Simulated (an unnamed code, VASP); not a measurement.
InSe in VASP and in the unnamed code

INCAR

```
PREC     = Accurate       # precision mode
ENCUT    = 520            # plane-wave cutoff, eV
EDIFF    = 1E-7           # SCF threshold, eV
ISMEAR   = 0              # smearing method
SIGMA    = 0.03           # smearing width, eV
LREAL    = F              # projectors in reciprocal space
LASPH    = T              # aspherical terms in the spheres
NELM     = 100            # most SCF steps
ALGO     = Normal         # electronic algorithm
ISIF     = 2              # what is computed and relaxed
LWAVE    = F              # write WAVECAR
LCHARG   = F              # write CHGCAR
GGA      = PS             # functional
NBANDS   = 27             # bands
LUSENCCL = F
```

KPOINTS

```
regular mesh
0
Gamma
  12 12 12
```

Contents of POSCAR:

```
InSe
1.0
    1.8820717287      1.0866146192      9.3915433324
   -1.8820717287      1.0866146192      9.3915433324
    0.0000000000     -2.1732292384      9.3915433324
In Se
2 2
Direct
    0.0000000000      0.0000000000      0.0000000000
    0.1122000000      0.1122000000      0.1122000000
    0.6155000000      0.6155000000      0.6155000000
    0.8300000000      0.8300000000      0.8300000000
```

Input for the unnamed code:

```yaml
crystal:
  lattice:
    - [1.8820717287, 1.0866146192, 9.3915433324]
    - [-1.8820717287, 1.0866146192, 9.3915433324]
    - [0.0, -2.1732292384, 9.3915433324]
  atoms:
    - { symbol: In, position: [0.0, 0.0, 0.0] }
    - { symbol: In, position: [0.1122, 0.1122, 0.1122] }
    - { symbol: Se, position: [0.6155, 0.6155, 0.6155] }
    - { symbol: Se, position: [0.83, 0.83, 0.83] }
basis:
  ecutwfc: 420
kpoints:
  mp_grid: { grid: [12, 12, 12] }
hamiltonian:
  xc: pbesol
scf:
  occupations: { method: gaussian, width: 0.03 }
output:
  forces: true
  stress: true
  eigenvalues: true
```

Alike in both runs: task single point; functional PBEsol; k mesh 12 × 12 × 12; occupations gaussian, width 0.03 eV; no spin polarisation.

```csv
,VASP,unnamed code
version,VASP 6.6.1,unnamed code
potentials or method,"VASP PAW PBE potentials, release 64 (In_d, Se)","scalar-relativistic, plane waves, PAW"
plane-wave cutoff (eV),520,420
valence electrons in the cell,38,58
```

|  | VASP | unnamed code | unnamed code less VASP |
| --- | --- | --- | --- |
| gap on the k mesh at the Fermi level (eV) | 0.93 | 0.94 | +0.005 |
| least direct gap on the mesh (eV) | 0.93 | 0.94 | +0.005 |
| pressure (GPa) | 1.5 | 1.5 | -0.07 |
| traceless stress, the component that is largest in VASP (GPa) | -7.45 | -7.44 | +0.008 |
| rms of the force components (eV/Å) | 0.373 | 0.367 | -0.0056 |

VASP's potentials were made for PBE, not for PBEsol. Atom by atom the forces differ by 0.011 eV/Å (rms over components). VASP's potentials hold 38 valence electrons a cell and the unnamed code's 58, so a difference there can come from the potentials and not from the codes.

Cost of the runs:

|  | VASP | unnamed code |
| --- | --- | --- |
| wall time | not given | 118 s |
| run on | 1 MPI rank | 1 thread |
| processor | AMD EPYC 7R13 (Zen 3) | Intel Xeon at 2.5 GHz (Skylake/Cascade Lake) |
| GPUs | 1 NVIDIA H100 GPU | none |
| launch command | `mpirun -np 1 vasp_std > vasp.out` | `dft run input.yaml --threads 1 --pin off --max-ram 2560MiB --backend cpu --events-out ev --progress --plain --runs-dir out` |

Each time is that of a single run on a shared host, so it is rough. A run may also have computed things that aren't shown. The unnamed code was a development build. These times show the scale of the cost.
